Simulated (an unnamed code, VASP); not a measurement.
**W2CN4: VASP beside the unnamed code**

```
CELL_PARAMETERS angstrom
0.00000 4.01012 4.01012
4.01012 0.00000 4.01012
4.01012 4.01012 0.00000
ATOMIC_POSITIONS crystal
W 0.62500 0.12500 0.62500
W 0.62500 0.62500 0.12500
W 0.12500 0.62500 0.62500
W 0.62500 0.62500 0.62500
C 0.00000 0.00000 0.00000
C 0.25000 0.25000 0.25000
N 0.89050 0.89050 0.32851
N 0.89050 0.32851 0.89050
N 0.32851 0.89050 0.89050
N 0.89050 0.89050 0.89050
N 0.35950 0.92149 0.35950
N 0.35950 0.35950 0.92149
N 0.35950 0.35950 0.35950
N 0.92149 0.35950 0.35950
```

Alike in both runs: functional PBE; k mesh 8 × 8 × 8; occupations gaussian, width 0.1 eV; no spin polarisation.

The unnamed code relaxed the structure, and its values are those at the end. VASP's run is a single point on that final structure, the one shown.

|  | VASP | unnamed code |
| --- | --- | --- |
| version | VASP 6.6.1 | unnamed code |
| potentials or method | VASP PAW PBE potentials, release 64 (W_sv, C, N) | scalar-relativistic, plane waves, PAW |
| plane-wave cutoff (eV) | 600 | 420 |
| valence electrons in the cell | 104 | 104 |

```tsv
	VASP	unnamed code	unnamed code less VASP
gap on the k mesh at the Fermi level (eV)	none	none	-
pressure (GPa)	-9.4	-10.3	-0.93
rms of the force components (eV/Å)	0.022	0.000	-0.0221
```

A gap of «none» marks a metal or a gap that the smearing closes. The unnamed code's warnings: stress scf threshold loose.

Spin-orbit coupling is off throughout.

Time and hardware:

|  | VASP | unnamed code |
| --- | --- | --- |
| wall time | not given | 49 s |
| run on | 1 core | 1 thread |
| processor | virtual AMD Turin | AMD EPYC 7R43 (Zen 3) |
| launch command | `mpirun -np 1 vasp_std > vasp.out` | `dft run input.yaml --threads 1 --pin off --max-ram 2560MiB --backend cpu --events-out ev --progress --plain --runs-dir out` |

Each time is that of a single run on a shared host, so it is rough. The unnamed code's time covers its whole relaxation, of 3 steps. The unnamed code was a development build.
